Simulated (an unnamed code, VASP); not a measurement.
**One calculation of YAl3N4, two programs**

```
Y Al N
1.0
     3.40591   -4.81668    0.00000
     3.40591    4.81668    0.00000
     0.00000    0.00000    3.40591
Y Al N
1 3 4
Direct
  0.00000 0.00000 0.00000
  0.00000 0.50000 0.50000
  0.50000 0.00000 0.50000
  0.50000 0.50000 0.00000
  0.75000 0.25000 0.00000
  0.75000 0.75000 0.50000
  0.25000 0.25000 0.50000
  0.25000 0.75000 0.00000
```

Alike in both runs: task single point; functional PBE; k mesh 4 × 4 × 6; occupations gaussian, width 0.1 eV; no spin polarisation.

|  | VASP | unnamed code |
| --- | --- | --- |
| version | VASP 6.6.1 | unnamed code |
| potentials or method | VASP PAW PBE potentials, release 64 (Y_sv, Al, N) | scalar-relativistic, plane waves, PAW |
| plane-wave cutoff (eV) | 520 | 420 |
| valence electrons in the cell | 40 | 40 |

|  | VASP | unnamed code | unnamed code less VASP |
| --- | --- | --- | --- |
| gap on the k mesh at the Fermi level (eV) | none | none | - |
| rms of the force components (eV/Å) | 0.603 | 0.604 | +0.0013 |

Atom by atom the forces differ by 0.001 eV/Å (rms over components). A gap of «none» marks a metal or a gap that the smearing closes. With one functional, cell and mesh, what is left measures potentials, basis and numerics.

Time and hardware:

- unnamed code: 4.8 s of wall time on 1 thread of an Intel Xeon Platinum 8259CL (Skylake/Cascade Lake), started by `dft run input.yaml --threads 1 --pin off --max-ram 2560MiB --backend cpu --events-out ev --progress --plain --runs-dir out`.

Each run was timed once on a host shared with other jobs, which can slow it. A time includes anything else that the run computed. The unnamed code was a development build. These times show the scale of the cost.
